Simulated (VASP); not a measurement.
# HgSbF6 (P1) in VASP: single point with r2SCAN

Aim: the single point of HgSbF6 with r2SCAN.

Program: VASP 6.6.1. These are calculated values, not measurements. Logs are shortened: lines on timing, memory, paths and dates and some standing lists are left out, and cuts for length are marked.

## 1. The cell of the first run

The typed cell holds 8 atoms: a = 6.024 Å, b = 6.117 Å, c = 6.340 Å, α = 60.58°, β = 62.65°, γ = 89.36°.

## 2. Single point, r2SCAN

Contents of POSCAR:

```
HgSbF6
1.0
    0.0341312600      6.0228350300      0.0862183000
    6.1167145500      0.0341312600     -0.0144784400
    3.0864681400      2.9627084700     -4.6791714600
Hg Sb F
1 1 6
Direct
    0.9963100000      0.0008240000      0.0023510000
    0.4977720000      0.4925460000      0.0063300000
    0.2382510000      0.2497370000      0.0004350000
    0.2476850000      0.7515370000      0.9997260000
    0.7652090000      0.7662860000      0.9986040000
    0.7598650000      0.2490190000      0.9932650000
    0.2175660000      0.2177830000      0.5666180000
    0.7943960000      0.7845300000      0.4316150000
```

Contents of INCAR.step1:

```
PREC = Accurate
ENCUT = 520
ISMEAR = -5
SIGMA = 0.0681
LREAL = False
LASPH = True
NELM = 100
NBANDS = 40
GGA = PE
ALGO = Normal
EDIFF = 1E-4
LWAVE = True
LCHARG = False
```

Contents of INCAR.step2:

```
PREC = Accurate
ENCUT = 520
EDIFF = 1E-7
ISMEAR = -1
SIGMA = 0.0681
LREAL = False
LASPH = True
NELM = 100
ALGO = Normal
ISIF = 2
LWAVE = False
LCHARG = False
METAGGA = R2SCAN
LMIXTAU = True
LORBIT = 11
NBANDS = 40
ISTART = 1
```

Contents of KPOINTS:

```
Automatic mesh
0
Gamma
  4 4 4
  0.5 0.5 0.5
```

Potentials or basis: VASP PAW PBE potentials, release 64 (Hg, Sb, F).

Launch:

```
cat potpaw_PBE.64/Hg/POTCAR potpaw_PBE.64/Sb/POTCAR potpaw_PBE.64/F/POTCAR > POTCAR
cp INCAR.step1 INCAR
mpirun -np 1 vasp_std > vasp.out
cp INCAR.step2 INCAR
mpirun -np 1 vasp_std > vasp.out
```

OUTCAR:

```text
PREC = Accurate
   ENCUT = 520
   EDIFF = 1E-7
   ISMEAR = -1
   LREAL = False
   LASPH = True
   NELM = 100
   ISIF = 2
   METAGGA = R2SCAN
   LORBIT = 11
   ISTART = 1

 ion  position               nearest neighbor table
   1  0.996  0.001  0.002-   8 2.02   5 2.03   7 2.06   6 2.07   3 2.11   4 2.14
   2  0.498  0.493  0.006-   6 2.16   4 2.17   3 2.19   5 2.30   7 2.64   8 2.71
   3  0.238  0.250  0.000-   1 2.11   2 2.19
   4  0.248  0.752  1.000-   1 2.14   2 2.17
   5  0.765  0.766  0.999-   1 2.03   2 2.30
   6  0.760  0.249  0.993-   1 2.07   2 2.16
   7  0.218  0.218  0.567-   1 2.06   2 2.64
   8  0.794  0.785  0.432-   1 2.02   2 2.71

  LATTYP: Found a triclinic cell.
 ALAT       =     6.3402344286
 B/A-ratio  =     0.9647635240
 C/A-ratio  =     0.9500514348
 COS(alpha) =     0.0112115553
 COS(beta)  =     0.4594263491
 COS(gamma) =     0.4911519623

  Lattice vectors:

 A1 = (  -3.0864681400,  -2.9627084700,   4.6791714600)
 A2 = (  -6.1167145500,  -0.0341312600,   0.0144784400)
 A3 = (  -0.0341312600,  -6.0228350300,  -0.0862183000)

Analysis of symmetry for initial positions (statically):
=====================================================================
 Subroutine PRICEL returns:
 Original cell was already a primitive cell.

 Routine SETGRP: Setting up the symmetry group for a
 triclinic supercell.

 Subroutine GETGRP returns: Found  1 space group operations
 (whereof  1 operations were pure point group operations)
 out of a pool of  2 trial point group operations.

The static configuration has the point symmetry C_1 .

Analysis of symmetry for dynamics (positions and initial velocities):
=====================================================================
 Subroutine PRICEL returns:
 Original cell was already a primitive cell.

 Routine SETGRP: Setting up the symmetry group for a
 triclinic supercell.

 Subroutine GETGRP returns: Found  1 space group operations
 (whereof  1 operations were pure point group operations)
 out of a pool of  2 trial point group operations.

The dynamic configuration has the point symmetry C_1 .

 Subroutine INISYM returns: Found  1 space group operations
[... 119 lines left out ...]
   PSTRESS=    0.0 pullay stress
   NELECT =      59.0000    total number of electrons
   NUPDOWN=      -1.0000    fix difference up-down
   EMIN   =  10.00;   EMAX   =-10.00  energy-range for DOS
   EFERMI =   0.00;   METHOD = LEGACY
   ISMEAR =    -1;   SIGMA  =   0.07  broadening in eV -4-tet -1-fermi 0-gaus
   EFERMI_NEDOS =   21; number of points for ismear=-14 and -15
   IALGO  =     38    algorithm
   IMIX   =      4    mixing-type and parameters
     AMIX     =   0.40;   BMIX     =  1.00
     AMIX_MAG =   1.60;   BMIX_MAG =  1.00
  volume/ion in A,a.u.               =      21.71       146.49
  Fermi-wavevector in a.u.,A,eV,Ry     =   1.142330  2.158691 17.754488  1.304918
  Thomas-Fermi vector in A             =   2.279028
   LORBIT       =     11    0 simple, 1 ext, 2 COOP (PROOUT), +10 PAW based schemes
   METAGGA = R2SCAN    functional components
   LHFCALC =     F    Hartree Fock is set to
   AEXX    =    0.0000 exact exchange contribution
   IVDW    =     0    specifies the selected vdW correction
   LEPSILON=     F    determine dielectric tensor
   LRPA    =     F    only Hartree local field effects (RPA)
 non-spin polarized calculation
  energy-cutoff  :      520.00
  volume of cell :      173.66
 maximum number of plane-waves:      4696
 NGX is ok and might be reduce to    48
   NGX = 23   NGY = 23   NGZ = 23

 number of electron      59.0000008 magnetization

 Free energy of the ion-electron system (eV)
  ---------------------------------------------------
  ext. energy  EPLUGINS =         0.00000000
  ---------------------------------------------------
  free energy    TOTEN  =      -106.29279374 eV

  energy without entropy =     -106.26699086  energy(sigma->0) =     -106.27989230

 E-fermi :  -2.2283     XC(G=0):  -7.6018

 val. band max:       -2.3303279660   @ k =  -0.1250  -0.1250   0.1250
 cond. band min:      -2.1936950569   @ k =  -0.3750  -0.1250   0.3750
 fundamental gap:      0.1366329092
 Fermi energy:        -2.2283033819

 k-point     1 :       0.1250    0.1250    0.1250
  band No.  band energies     occupation
      1     -26.1563      2.00000
      2     -25.8749      2.00000
      3     -25.7219      2.00000
      4     -25.5684      2.00000
      5     -24.7273      2.00000
      6     -24.5715      2.00000
[... 1021 lines left out ...]
     39       9.2788      0.00000
     40       9.3599      0.00000

 [... further k-points ...]

------------------------ aborting loop because EDIFF is reached ----------------------------------------

  FORCE on cell =-STRESS in cart. coord.  units (eV):
  Direction    XX          YY          ZZ          XY          YZ          ZX
  --------------------------------------------------------------------------------------
  -------------------------------------------------------------------------------------
  Total        1.5136773      1.1963017     -3.3291234     -0.5447975     -0.4575443      0.0914103
  in kB       13.9650420     11.0369650    -30.7141728     -5.0262498     -4.2212596      0.8433428
  external PRESSURE =      -1.9040553 kB  Pullay stress =       0.0000000 kB

 VOLUME and BASIS-vectors are now :
 -----------------------------------------------------------------------------
  energy-cutoff  :      520.00
  volume of cell :      173.66
      direct lattice vectors                 reciprocal lattice vectors
     0.034131260  6.022835030  0.086218300    -0.000672637  0.164553421  0.103746517
     6.116714550  0.034131260 -0.014478440     0.163752138 -0.002452000  0.106461411
     3.086468140  2.962708470 -4.679171460    -0.000519081  0.003039644 -0.212130835

 POSITION                                       TOTAL-FORCE (eV/Angst)
 -----------------------------------------------------------------------------------
      0.04630      6.00760      0.07489         0.015019      1.289727      0.398770
      3.04929      3.03356      0.00617         0.322116     -0.235227     -0.072260
      1.53704      1.44476      0.01489         2.051065      2.153099      0.018628
      7.69101      4.47931     -4.66742        -1.929935      1.909402      0.032785
      7.79543      7.59345     -4.61776        -2.824930     -2.717279     -0.056896
      4.61479      7.52780     -4.58575         2.390473     -2.401249     -0.075247
      3.08839      2.99652     -2.63570        -0.028606      0.056921      2.737653
      6.15803      6.09004     -1.96247         0.004798     -0.055395     -2.983432
 -----------------------------------------------------------------------------------
    total drift:                               -0.000393      0.000652      0.001260

  FREE ENERGIE OF THE ION-ELECTRON SYSTEM (eV)
  ---------------------------------------------------
  free  energy   TOTEN  =      -106.2927937432 eV

  energy  without entropy=     -106.2669908638  energy(sigma->0) =     -106.27989230

 total charge

# of ion       s       p       d       tot
------------------------------------------
    1        0.472   0.453   9.446  10.371
    2        1.310   0.527   0.076   1.912
    3        1.750   4.328   0.000   6.077
    4        1.750   4.329   0.000   6.079
    5        1.750   4.332   0.000   6.081
    6        1.752   4.340   0.000   6.092
    7        1.745   4.309   0.000   6.054
    8        1.745   4.316   0.000   6.061
--------------------------------------------------
tot         12.273  26.933   9.522  48.727
```

OSZICAR.step1:

```text
N       E                     dE             d eps       ncg     rms          rms(c)
DAV:   1     0.503889665852E+03    0.50389E+03   -0.29642E+04  2576   0.132E+03
DAV:   2     0.799670691496E+01   -0.49589E+03   -0.48162E+03  3160   0.336E+02
DAV:   3    -0.329186737457E+02   -0.40915E+02   -0.40569E+02  3048   0.104E+02
DAV:   4    -0.334268383412E+02   -0.50816E+00   -0.50787E+00  2768   0.129E+01
DAV:   5    -0.334335870738E+02   -0.67487E-02   -0.67458E-02  3016   0.141E+00    0.262E+01
DAV:   6    -0.276330556573E+02    0.58005E+01   -0.20708E+01  2968   0.368E+01    0.205E+01
DAV:   7    -0.274106890883E+02    0.22237E+00   -0.18405E+00  3016   0.978E+00    0.111E+01
DAV:   8    -0.272843877396E+02    0.12630E+00   -0.44087E-01  2784   0.461E+00    0.267E+00
DAV:   9    -0.272819374042E+02    0.24503E-02   -0.61692E-02  3088   0.159E+00    0.468E-01
DAV:  10    -0.272803839229E+02    0.15535E-02   -0.91698E-03  2864   0.594E-01    0.228E-01
DAV:  11    -0.272804885896E+02   -0.10467E-03   -0.94624E-04  2960   0.209E-01    0.897E-02
DAV:  12    -0.272805986105E+02   -0.11002E-03   -0.12947E-04  2256   0.846E-02    0.491E-02
DAV:  13    -0.272806102496E+02   -0.11639E-04   -0.59027E-05  1960   0.470E-02
   1 F= -.27280610E+02 E0= -.27280610E+02  d E =0.000000E+00
```

Wall time 13 min (1 thread of Intel Xeon Platinum 8259CL at 2.50GHz (Skylake/Cascade Lake), shared host); peak memory 0.48 GiB.

Results:

- Free energy: -106.2928 eV
- Pressure: -0.2 GPa
- Largest force: 3.920 eV/Å
- Band gap on the k mesh: zero (an odd number of electrons rules out a gap without spin polarisation)
- Valence electrons inside the program's atomic spheres: Hg 10.37; Sb 1.91; F 6.08, 6.09, 6.05, 6.06 (each value once)

Forces on the atoms (eV/Å):
```
Hg   0.015  1.290  0.399
Sb   0.322 -0.235 -0.072
F    2.051  2.153  0.019
F   -1.930  1.909  0.033
F   -2.825 -2.717 -0.057
F    2.390 -2.401 -0.075
F   -0.029  0.057  2.738
F    0.005 -0.055 -2.983
```

Levels at points of the mesh, in eV from the Fermi level:
| k point | band 25 | band 26 | band 27 | band 28 | band 29 | band 30 | band 31 | band 32 | band 33 | band 34 |
| --- | --- | --- | --- | --- | --- | --- | --- | --- | --- | --- |
| (0.12, 0.12, 0.12) | -2.22 | -2.20 | -1.77 | -1.76 | -0.92 | -0.14 | 2.83 | 4.57 | 5.26 | 6.46 |

Caveat: the PAW data sets were made with another functional, which shifts forces and pressure a little; spin-orbit coupling is left out, which moves the levels of the heavy elements; an odd number of electrons without spin polarisation forces a metal; a magnetic or distorted state may lie lower.

The gap in the log of VASP goes by the Fermi energy; the results here count the filled bands.